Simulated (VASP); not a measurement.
RbAg3: single point with LDA

The system is RbAg3.

```
Rb Ag
1.0
     4.36984    0.00000    0.00000
     0.00000    4.36984    0.00000
     0.00000    0.00000    4.36984
Rb Ag
1 3
Direct
  0.00000 0.00000 0.00000
  0.00000 0.50000 0.50000
  0.50000 0.00000 0.50000
  0.50000 0.50000 0.00000
```

```json
{
  "Program": "VASP 6.6.1",
  "Task": "single point",
  "Functional": "LDA",
  "Potentials or basis": "VASP PAW LDA potentials, release 64 (Rb_sv, Ag)",
  "Cutoff": "500 eV",
  "k mesh": "5 × 5 × 5",
  "Occupations": "fermi-dirac, width 0.1 eV",
  "Spin": "no spin polarisation",
  "Dipole correction": "no",
  "Further INCAR settings": "ALGO = Normal; EDIFF = 1e-06; NBANDS = 29"
}
```

The pressure is 1.6 GPa and the band gap on the k mesh is zero (bands 21 and 22 overlap by 2.53 eV).

Levels at points of the mesh, in eV from the Fermi level:
```tsv
k point	band 17	band 18	band 19	band 20	band 21	band 22	band 23	band 24	band 25	band 26
(0.00, 0.00, 0.00)	-3.92	-3.64	-3.64	-3.64	2.32	2.32	2.39	2.39	2.39	7.81
```

It took 14 s on 1 thread of Intel(R) Xeon(R) Processor (Emerald Rapids) (shared host), peak memory 0.16 GiB.
